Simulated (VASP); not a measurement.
SnTe:

```xyz
2
Lattice="0.0000 3.6111 3.6111 3.6111 0.0000 3.6111 3.6111 3.6111 0.0000" Properties=species:S:1:pos:R:3 pbc="T T T"
Sn    0.0000    0.0000    0.0000
Te    5.4167    5.4167    5.4167
```

```yaml
Program: VASP 6.6.1
Task: relaxation of cell and atoms
Functional: PBEsol
Potentials_or_basis: VASP PAW PBE potentials, release 64 (Sn_d, Te)
Cutoff: 500 eV
k_mesh: 6 × 6 × 6
Occupations: fermi-dirac, width 0.05 eV
Spin: no spin polarisation
```

At the start: pressure -1.4 GPa; volume 47.09 Å³/atom.

How do energy, volume and symmetry change on relaxing?

Over 3 steps the energy falls by 12.0 meV/atom and the volume is 44.43 Å³/atom (-5.7 %); space group F-43m (No. 216, to 0.1 Å) before and after.

The path:
```tsv
step	energy change (eV)	largest force (eV/Å)	pressure (GPa)	volume (Å³)
1	0.0000	0.0000	-1.38	94.18
2	-0.0239	0.0000	0.02	88.77
3	-0.0239	0.0000	0.00	88.85
```

Final structure:
```yaml
crystal:
  lattice:
    - [0.00000, 3.54168, 3.54168]
    - [3.54168, 0.00000, 3.54168]
    - [3.54168, 3.54168, 0.00000]
  atoms:
    - { symbol: Sn, position: [0.00000, 0.00000, 0.00000] }
    - { symbol: Te, position: [0.75000, 0.75000, 0.75000] }
```

Caveat: the PAW data sets were made with another functional, which shifts forces and pressure a little.

The PBEsol cell relaxation behind this (2 atoms in its input) took 91 s (wall time) on one MPI rank of Intel Xeon 8481C. Command: `mpirun -np 1 vasp_std > vasp.out`. The host was shared with other jobs.
